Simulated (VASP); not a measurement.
# FrI (F-43m) in VASP: single point with PBE

Aim: the single point of FrI with PBE.

Everything below comes from runs of VASP 6.6.1. Logs are shortened: lines on timing, memory, paths and dates and some standing lists are left out, and cuts for length are marked.

## 1. The cell of the first run

Symmetry: F-43m, No. 216, cubic system. The conventional cell has a = 8.904 Å, b = 8.904 Å, c = 8.904 Å, α = 90.00°, β = 90.00°, γ = 90.00°. Fr (site symmetry -43m) has 4 I at 3.86 Å within 5.1 Å. Within 5.1 Å of I (site symmetry -43m) lie 4 Fr at 3.86 Å.

## 2. Single point, PBE

Input file POSCAR:

```
FrI
1.0
    0.0000000000      4.4518248674      4.4518248674
    4.4518248674      0.0000000000      4.4518248674
    4.4518248674      4.4518248674      0.0000000000
Fr I
1 1
Direct
    0.0000000000      0.0000000000      0.0000000000
    0.2500000000      0.2500000000      0.2500000000
```

Input file INCAR.step1:

```
SYSTEM = FrI
  PREC = Accurate
  ENCUT = 520
  EDIFF = 1E-6
  ISMEAR = 0
  SIGMA = 0.05
  LREAL = .False.
  LASPH = .True.
  NELM = 100
  ALGO = Normal
  ISIF = 2
  LWAVE = .False.
  LCHARG = .True.
  GGA = PE
  NBANDS = 15
```

Input file KPOINTS.step1:

```
Automatic mesh
0
Gamma
  8 8 8
  0 0 0
```

Input file INCAR.step2:

```
SYSTEM = FrI
  PREC = Accurate
  ENCUT = 520
  EDIFF = 1E-6
  ISMEAR = -5
  SIGMA = 0.05
  LREAL = .False.
  LASPH = .True.
  NELM = 100
  ALGO = Normal
  ISIF = 2
  LWAVE = .False.
  LCHARG = .False.
  GGA = PE
  LORBIT = 11
  NBANDS = 15
  NEDOS = 2001
  ICHARG = 11
```

Input file KPOINTS.step2:

```
Automatic mesh
0
Gamma
  12 12 12
  0 0 0
```

Potentials or basis: VASP PAW PBE potentials, release 64 (Fr_sv, I).

Command:

```bash
cat potpaw_PBE.64/Fr_sv/POTCAR potpaw_PBE.64/I/POTCAR > POTCAR
cp INCAR.step1 INCAR
cp KPOINTS.step1 KPOINTS
mpirun -np 1 vasp_std > vasp.out
cp INCAR.step2 INCAR
cp KPOINTS.step2 KPOINTS
mpirun -np 1 vasp_std > vasp.out
```

OUTCAR:

```text
SYSTEM = FrI
   PREC = Accurate
   ENCUT = 520
   EDIFF = 1E-6
   ISMEAR = -5
   LREAL = .False.
   LASPH = .True.
   NELM = 100
   ISIF = 2
   GGA = PE
   LORBIT = 11
   ICHARG = 11

 ion  position               nearest neighbor table
   1  0.000  0.000  0.000-
   2  0.250  0.250  0.250-

  LATTYP: Found a face centered cubic cell.
 ALAT       =     8.9036497348

  Lattice vectors:

 A1 = (   0.0000000000,   4.4518248674,   4.4518248674)
 A2 = (   4.4518248674,   0.0000000000,   4.4518248674)
 A3 = (   4.4518248674,   4.4518248674,   0.0000000000)

Analysis of symmetry for initial positions (statically):
=====================================================================
 Subroutine PRICEL returns:
 Original cell was already a primitive cell.

 Routine SETGRP: Setting up the symmetry group for a
 face centered cubic supercell.

 Subroutine GETGRP returns: Found 24 space group operations
 (whereof 24 operations were pure point group operations)
 out of a pool of 48 trial point group operations.

The static configuration has the point symmetry T_d .

Analysis of symmetry for dynamics (positions and initial velocities):
=====================================================================
 Subroutine PRICEL returns:
 Original cell was already a primitive cell.

 Routine SETGRP: Setting up the symmetry group for a
 face centered cubic supercell.

 Subroutine GETGRP returns: Found 24 space group operations
 (whereof 24 operations were pure point group operations)
 out of a pool of 48 trial point group operations.

The dynamic configuration has the point symmetry T_d .

 Subroutine INISYM returns: Found 24 space group operations
 (whereof 24 operations are pure point group operations),
 and found     1 'primitive' translations

----------------------------------------------------------------------------------------

                                     Primitive cell

  volume of cell :     176.4592

  direct lattice vectors                    reciprocal lattice vectors
     0.000000000  4.451824867  4.451824867    -0.112313493  0.112313493  0.112313493
     4.451824867  0.000000000  4.451824867     0.112313493 -0.112313493  0.112313493
     4.451824867  4.451824867  0.000000000     0.112313493  0.112313493 -0.112313493

  length of vectors
     6.295831105  6.295831105  6.295831105     0.194532676  0.194532676  0.194532676

[... 93 lines left out ...]
   NELECT =      16.0000    total number of electrons
   NUPDOWN=      -1.0000    fix difference up-down
   EMIN   =  10.00;   EMAX   =-10.00  energy-range for DOS
   EFERMI =   0.00;   METHOD = LEGACY
   ISMEAR =    -5;   SIGMA  =   0.05  broadening in eV -4-tet -1-fermi 0-gaus
   EFERMI_NEDOS =   21; number of points for ismear=-14 and -15
   IALGO  =     38    algorithm
   IMIX   =      4    mixing-type and parameters
     AMIX     =   0.40;   BMIX     =  1.00
     AMIX_MAG =   1.60;   BMIX_MAG =  1.00
  volume/ion in A,a.u.               =      88.23       595.40
  Fermi-wavevector in a.u.,A,eV,Ry     =   0.735473  1.389843  7.359671  0.540921
  Thomas-Fermi vector in A             =   1.828678
   LORBIT       =     11    0 simple, 1 ext, 2 COOP (PROOUT), +10 PAW based schemes
   GGA     = PE    functional components
   LHFCALC =     F    Hartree Fock is set to
   AEXX    =    0.0000 exact exchange contribution
   IVDW    =     0    specifies the selected vdW correction
   LEPSILON=     F    determine dielectric tensor
   LRPA    =     F    only Hartree local field effects (RPA)
 non-spin polarized calculation
 Fermi weights with tetrahedron method with Bloechl corrections
  energy-cutoff  :      520.00
  volume of cell :      176.46
 maximum number of plane-waves:      4800

 number of electron      15.9999999 magnetization

 Free energy of the ion-electron system (eV)
  ---------------------------------------------------
  ext. energy  EPLUGINS =         0.00000000
  ---------------------------------------------------
  free energy    TOTEN  =        -5.08804911 eV

  energy without entropy =       -5.08804911  energy(sigma->0) =       -5.08804911

 E-fermi :  -2.0249     XC(G=0):  -5.3631

 val. band max:       -2.0265601866   @ k =  -0.2500   0.5000   0.2500
 cond. band min:       1.3973511453   @ k =   0.0000   0.0000   0.0000
 fundamental gap:      3.4239113319
 Fermi energy:        -2.0248602521

 k-point     1 :       0.0000    0.0000    0.0000
  band No.  band energies     occupation
      1     -24.1368      2.00000
      2     -12.0513      2.00000
      3      -7.9408      2.00000
      4      -7.9408      2.00000
      5      -7.9408      2.00000
      6      -2.1911      2.00000
      7      -2.1911      2.00000
      8      -2.1911      2.00000
      9       1.3974      0.00000
     10       4.3763      0.00000
     11       4.3763      0.00000
     12       5.2411      0.00000
     13       5.2411      0.00000
     14       5.2411      0.00000
[... 401 lines left out ...]
      2     -12.0806      2.00000
      3      -7.9863      2.00000
      4      -7.9635      2.00000
      5      -7.8841      2.00000
      6      -2.2998      2.00000
      7      -2.1144      2.00000
      8      -2.1019      2.00000
      9       3.1248      0.00000
     10       3.4610      0.00000
     11       4.0834      0.00000
     12       4.1962      0.00000
     13       5.4561      0.00000
     14       5.5070      0.00000
     15       5.7568      0.00000

 [... further k-points ...]
[... 5 lines left out ...]
  --------------------------------------------------------------------------------------
  -------------------------------------------------------------------------------------
  Total       -0.0073074     -0.0073074     -0.0073074     -0.0000000     -0.0000000      0.0000000
  in kB       -0.0663484     -0.0663484     -0.0663484     -0.0000000     -0.0000000      0.0000000
  external PRESSURE =      -0.0663484 kB  Pullay stress =       0.0000000 kB

 VOLUME and BASIS-vectors are now :
 -----------------------------------------------------------------------------
  energy-cutoff  :      520.00
  volume of cell :      176.46
      direct lattice vectors                 reciprocal lattice vectors
     0.000000000  4.451824867  4.451824867    -0.112313493  0.112313493  0.112313493
     4.451824867  0.000000000  4.451824867     0.112313493 -0.112313493  0.112313493
     4.451824867  4.451824867  0.000000000     0.112313493  0.112313493 -0.112313493

 POSITION                                       TOTAL-FORCE (eV/Angst)
 -----------------------------------------------------------------------------------
      0.00000      0.00000      0.00000        -0.000000     -0.000000     -0.000000
      2.22591      2.22591      2.22591         0.000000      0.000000      0.000000
 -----------------------------------------------------------------------------------
    total drift:                                0.000000      0.000000      0.000000

  FREE ENERGIE OF THE ION-ELECTRON SYSTEM (eV)
  ---------------------------------------------------
  free  energy   TOTEN  =        -5.0880491088 eV

  energy  without entropy=       -5.0880491088  energy(sigma->0) =       -5.08804911

 total charge

# of ion       s       p       d       f       tot
--------------------------------------------------
    1        1.952   5.176   0.036   0.006   7.170
    2        1.494   2.833   0.001   0.000   4.328
--------------------------------------------------
tot          3.446   8.009   0.037   0.006  11.498
```

OUTCAR.step1:

```text
SYSTEM = FrI
   PREC = Accurate
   ENCUT = 520
   EDIFF = 1E-6
   ISMEAR = 0
   LREAL = .False.
   LASPH = .True.
[... 653 lines left out ...]
      0.00000      0.00000      0.00000         0.000000      0.000000      0.000000
      2.22591      2.22591      2.22591        -0.000000     -0.000000     -0.000000
 -----------------------------------------------------------------------------------
    total drift:                                0.000000      0.000000      0.000000

  FREE ENERGIE OF THE ION-ELECTRON SYSTEM (eV)
  ---------------------------------------------------
  free  energy   TOTEN  =        -5.0880244873 eV

  energy  without entropy=       -5.0880244873  energy(sigma->0) =       -5.08802449
```

It took 1.9 min on 1 thread of Intel Xeon Platinum 8488C (Sapphire Rapids), shared host; peak memory 0.48 GiB.

Results:

| Quantity | Value |
| --- | --- |
| Valence electrons inside the program's atomic spheres | Fr 7.17; I 4.33 |

Caveat: spin-orbit coupling is left out, which moves the levels of the heavy elements.
